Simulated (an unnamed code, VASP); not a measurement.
## BaRe: VASP beside the unnamed code

```
Ba Re
1.0
     3.70457    0.00000    0.00000
     0.00000    3.70457    0.00000
     0.00000    0.00000    3.70457
Ba Re
1 1
Direct
  0.00000 0.00000 0.00000
  0.50000 0.50000 0.50000
```

Alike in both runs: task single point; functional r2SCAN; k mesh 10 × 10 × 10; occupations gaussian, width 0.05 eV; no spin polarisation.

|  | VASP | unnamed code |
| --- | --- | --- |
| version | VASP 6.6.1 | unnamed code |
| potentials or method | VASP PAW PBE potentials, release 64 (Ba_sv, Re_sv_GW) | scalar-relativistic, plane waves, PAW |
| plane-wave cutoff (eV) | 610 | 500 |
| valence electrons in the cell | 25 | 25 |

The unnamed code gave:

| Property | Result |
| --- | --- |
| gap on the k mesh at the Fermi level (eV) | none |
| pressure (GPa) | 0.0 |

Problem. What did VASP give for the same quantities?

Solution. gap on the k mesh at the Fermi level (eV): none; pressure (GPa): 1.7.

VASP's potentials were made for PBE, not for r2SCAN. A gap of «none» marks a metal or a gap that the smearing closes.

Spin-orbit coupling is off throughout.

Time and hardware:

|  | VASP | unnamed code |
| --- | --- | --- |
| wall time | not given | 4.3 s |
| run on | 1 core | 2 threads |
| processor | Intel Xeon Platinum 8375C (Ice Lake) | Arm Neoverse V1 |
| launch command | `mpirun -np 1 vasp_std > vasp.out` | `dft run input.yaml --threads 2 --pin off --max-ram 2662MiB --backend cpu --events-out ev --progress --plain --runs-dir out` |

Each run was timed once on a host shared with other jobs, which can slow it. A run may also have computed things that aren't shown. The unnamed code was a development build. These times show the scale of the cost.
